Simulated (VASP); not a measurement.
# As in VASP: single point with PBE+D3(BJ)

Aim: the single point of As with PBE+D3(BJ).

All numbers are computed with VASP 6.6.1; they aren't measurements. Logs are shortened: lines on timing, memory, paths and dates and some standing lists are left out, and cuts for length are marked.

## (1) The cell of the first run

The cell holds a sheet with vacuum, 2 atoms: a = 3.571 Å, b = 3.571 Å, c = 26.600 Å, α = 90.00°, β = 90.00°, γ = 120.00°.

## (2) Single point, PBE+D3(BJ)

INCAR reads:

```
SYSTEM = As
PREC = Accurate
ENCUT = 400
EDIFF = 1E-6
ISMEAR = 0
SIGMA = 0.03
LREAL = .False.
LASPH = .True.
NELM = 120
ALGO = Normal
ISIF = 2
LWAVE = .False.
LCHARG = .False.
LDIPOL = .True.
IDIPOL = 3
DIPOL = 0.5 0.5 0.289
GGA = PE
IVDW = 12
NBANDS = 12
GGA_COMPAT = .False.
NELMDL = -8
```

KPOINTS reads:

```
regular mesh
0
Gamma
  12 12 1
  0 0 0
```

POSCAR reads:

```
As
1.0
    3.5708954811      0.0000000000      0.0000000000
   -1.7854477405      3.0924862009      0.0000000000
    0.0000000000      0.0000000000     26.6000000028
As
2
Direct
    0.3333333333      0.6666666667      0.2631908326
    0.6666666667      0.3333333333      0.3157565358
```

Potentials or basis: VASP PAW PBE potentials, release 64 (As).

Started as:

```console
> cat potpaw_PBE.64/As/POTCAR > POTCAR
> mpirun -np 1 vasp_std > vasp.out
```

OUTCAR:

```text
SYSTEM = As
   PREC = Accurate
   ENCUT = 400
   EDIFF = 1E-6
   ISMEAR = 0
   LREAL = .False.
   LASPH = .True.
   NELM = 120
   ISIF = 2
   GGA = PE
   IVDW = 12
   NELMDL = -8
 IVDW          = 12

 ion  position               nearest neighbor table
   1  0.333  0.667  0.263-   2 2.49   2 2.49   2 2.49
   2  0.667  0.333  0.316-   1 2.49   1 2.49   1 2.49

  LATTYP: Found a hexagonal cell.
 ALAT       =     3.5708954811
 C/A-ratio  =     7.4491118946

  Lattice vectors:

 A1 = (   3.5708954811,   0.0000000000,   0.0000000000)
 A2 = (  -1.7854477405,   3.0924862009,   0.0000000000)
 A3 = (   0.0000000000,   0.0000000000,  26.6000000028)

Analysis of symmetry for initial positions (statically):
=====================================================================
 Subroutine PRICEL returns:
 Original cell was already a primitive cell.

 Routine SETGRP: Setting up the symmetry group for a
 hexagonal supercell.

 Subroutine GETGRP returns: Found 12 space group operations
 (whereof  6 operations were pure point group operations)
 out of a pool of 24 trial point group operations.

The static configuration has the point symmetry C_3v.
 The point group associated with its full space group is D_3d.

Analysis of symmetry for dynamics (positions and initial velocities):
=====================================================================
 Subroutine PRICEL returns:
 Original cell was already a primitive cell.

 Routine SETGRP: Setting up the symmetry group for a
 hexagonal supercell.

 Subroutine GETGRP returns: Found 12 space group operations
 (whereof  6 operations were pure point group operations)
 out of a pool of 24 trial point group operations.

The dynamic configuration has the point symmetry C_3v.
 The point group associated with its full space group is D_3d.

 Subroutine INISYM returns: Found 12 space group operations
 (whereof  6 operations are pure point group operations),
 and found     1 'primitive' translations

----------------------------------------------------------------------------------------

                                     Primitive cell

  volume of cell :     293.7423

  direct lattice vectors                    reciprocal lattice vectors
     3.570895481  0.000000000  0.000000000     0.280041801  0.161682209  0.000000000
    -1.785447740  3.092486201  0.000000000     0.000000000  0.323364418  0.000000000
     0.000000000  0.000000000 26.600000003     0.000000000  0.000000000  0.037593985

  length of vectors
     3.570895481  3.570895481 26.600000003     0.323364418  0.323364418  0.037593985

[... 91 lines left out ...]
   IALGO  =     38    algorithm
   IMIX   =      4    mixing-type and parameters
     AMIX     =   0.40;   BMIX     =  1.00
     AMIX_MAG =   1.60;   BMIX_MAG =  1.00
  volume/ion in A,a.u.               =     146.87       991.14
  Fermi-wavevector in a.u.,A,eV,Ry     =   0.530582  1.002655  3.830277  0.281517
  Thomas-Fermi vector in A             =   1.553210
   LORBIT       =      0    0 simple, 1 ext, 2 COOP (PROOUT), +10 PAW based schemes
   GGA     = PE    functional components
   LHFCALC =     F    Hartree Fock is set to
   AEXX    =    0.0000 exact exchange contribution
   IVDW    =    12    specifies the selected vdW correction
   LEPSILON=     F    determine dielectric tensor
   LRPA    =     F    only Hartree local field effects (RPA)
 non-spin polarized calculation
 Gauss-broadening in eV      SIGMA  =   0.03
  energy-cutoff  :      400.00
  volume of cell :      293.74
 maximum number of plane-waves:      5380
 NGX is ok and might be reduce to    24

 dipolmoment           0.000000      0.000000     -0.000005 electrons x Angstroem

 number of electron      10.0000000 magnetization

 dipolmoment           0.000000      0.000000      0.000000 electrons x Angstroem

 Free energy of the ion-electron system (eV)
  ---------------------------------------------------
  ext. energy  EPLUGINS =         0.00000000
  ---------------------------------------------------
  free energy    TOTEN  =        -9.32823577 eV

  energy without entropy =       -9.32823577  energy(sigma->0) =       -9.32823577

 E-fermi :  -3.6550     XC(G=0):  -1.9859

 val. band max:       -3.8443033833   @ k =   0.0000   0.0000   0.0000
 cond. band min:      -2.2958162062   @ k =   0.3333   0.0000   0.0000
 fundamental gap:      1.5484871772
 Fermi energy:        -3.6550155418

 k-point     1 :       0.0000    0.0000    0.0000
  band No.  band energies     occupation
      1     -17.5281      2.00000
      2     -11.1285      2.00000
      3      -4.5395      2.00000
      4      -3.8443      2.00000
      5      -3.8443      2.00000
      6      -1.8090      0.00000
      7      -0.3275      0.00000
      8      -0.3275      0.00000
      9       0.9148      0.00000
     10       1.1717      0.00000
     11       1.6022      0.00000
     12       1.9050      0.00000
[... 256 lines left out ...]
 k-point    19 :       0.3333    0.3333    0.0000
  band No.  band energies     occupation
      1     -13.8806      2.00000
      2     -13.8806      2.00000
      3      -8.3641      2.00000
      4      -5.9327      2.00000
      5      -5.9327      2.00000
      6      -1.9603      0.00000
      7       0.6905      0.00000
      8       0.6905      0.00000
      9       4.1904      0.00000
     10       5.1260      0.00000
     11       5.1260      0.00000
     12       5.9012      0.00000

------------------------ aborting loop because EDIFF is reached ----------------------------------------

 vacuum level on the upper side and lower side of the slab       (xc-potential included)        -0.008        -0.008

 Edisp (eV)   -0.42372

 E8    (eV) :    -0.1923

  FORCE on cell =-STRESS in cart. coord.  units (eV):
  Direction    XX          YY          ZZ          XY          YZ          ZX
  --------------------------------------------------------------------------------------
  -------------------------------------------------------------------------------------
  Total       0.07151     0.07151     0.11801     0.00000     0.00000     0.00000
  in kB       0.39005     0.39005     0.64368     0.00000     0.00000     0.00000
  external pressure =        0.47 kB  Pullay stress =        0.00 kB

 VOLUME and BASIS-vectors are now :
 -----------------------------------------------------------------------------
  energy-cutoff  :      400.00
  volume of cell :      293.74
      direct lattice vectors                 reciprocal lattice vectors
     3.570895481  0.000000000  0.000000000     0.280041801  0.161682209  0.000000000
    -1.785447740  3.092486201  0.000000000     0.000000000  0.323364418  0.000000000
     0.000000000  0.000000000 26.600000003     0.000000000  0.000000000  0.037593985

 POSITION                                       TOTAL-FORCE (eV/Angst)
 -----------------------------------------------------------------------------------
     -0.00000      2.06166      7.00088        -0.000000      0.000000     -0.089798
      1.78545      1.03083      8.39912         0.000000     -0.000000      0.089798
 -----------------------------------------------------------------------------------
    total drift:                                0.000000     -0.000000      0.000002

  FREE ENERGIE OF THE ION-ELECTRON SYSTEM (eV)
  ---------------------------------------------------
  free  energy   TOTEN  =        -9.7519606644 eV

  energy  without entropy=       -9.7519606644  energy(sigma->0) =       -9.75196066

 vacuum level on the upper side and lower side of the slab         1.430         1.429
```

OSZICAR:

```text
N       E                     dE             d eps       ncg     rms          rms(c)
DAV:   1     0.584330471823E+02    0.58433E+02   -0.24465E+03   456   0.431E+02
DAV:   2    -0.333576591779E+01   -0.61769E+02   -0.55859E+02   732   0.876E+01
DAV:   3    -0.930854429219E+01   -0.59728E+01   -0.59581E+01   656   0.354E+01
[... 14 lines left out ...]
DAV:  18    -0.932821406704E+01   -0.12499E-04   -0.36794E-07   656   0.130E-03    0.477E-04
DAV:  19    -0.932822806388E+01   -0.13997E-04   -0.59755E-07   596   0.185E-03    0.342E-04
DAV:  20    -0.932823389252E+01   -0.58286E-05   -0.21837E-07   548   0.928E-04    0.308E-04
DAV:  21    -0.932823518198E+01   -0.12895E-05   -0.21591E-08   492   0.315E-04    0.152E-04
DAV:  22    -0.932823577325E+01   -0.59127E-06   -0.12757E-08   488   0.245E-04
   1 F= -.97519607E+01 E0= -.97519607E+01  d E =-.120641E-20
```

Run time: 56 s. Hardware: 1 thread of Intel Xeon 8481C, shared host; peak memory 0.3 GiB.

What came out:

```
Free energy                : -9.7520 eV
Largest force              : 0.090 eV/Å
Band gap on the k mesh     : 1.55 eV (least direct gap 2.04 eV)
Dispersion energy per atom : -0.212 eV
```

Forces in eV/Å, atoms in the order of the input:
```
As   0.000  0.000 -0.090
As   0.000  0.000  0.090
```
